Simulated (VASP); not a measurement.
A run of VASP 6.6.1:

INCAR

```
  ALGO = Normal
  EDIFF = 1E-6
  ENCUT = 600
  GGA = PE
  GGA_COMPAT = F
  ISIF = 2
  ISMEAR = 0
  LASPH = T
  LCHARG = T
  LELF = T
  LREAL = F
  LVHAR = T
  LWAVE = F
  NBANDS = 31
  NELM = 120
  PREC = Accurate
  SIGMA = 0.2
```

KPOINTS

```
k-points
0
Gamma
  3 3 3
```

The input POSCAR:

```
Be3CdTe4
1.0
    5.6011668214      0.0000000000      0.0000000000
    0.0000000000      5.6011668214      0.0000000000
    0.0000000000      0.0000000000      5.6011668214
Be Cd Te
3 1 4
Direct
    0.0000000000      0.5000000000      0.5000000000
    0.5000000000      0.0000000000      0.5000000000
    0.5000000000      0.5000000000      0.0000000000
    0.0000000000      0.0000000000      0.0000000000
    0.5000000000      0.5000000000      0.5000000000
    0.5000000000      0.0000000000      0.0000000000
    0.0000000000      0.0000000000      0.5000000000
    0.0000000000      0.5000000000      0.0000000000
```

Potentials or basis: VASP PAW PBE potentials, release 64 (Be, Cd, Te).

Run with:

```console
$ cat potpaw_PBE.64/Be/POTCAR potpaw_PBE.64/Cd/POTCAR potpaw_PBE.64/Te/POTCAR > POTCAR
$ mpirun -np 1 vasp_std > vasp.out
```

Hardware: 1 thread of Intel(R) Xeon(R) Processor (Emerald Rapids), on a shared host.

Q: How long does it take, and how much memory?

A: Run time: 48 s on 1 thread of Intel(R) Xeon(R) Processor (Emerald Rapids) (shared host), peak memory 0.32 GiB. Counts: scf iterations 14, k points 4.
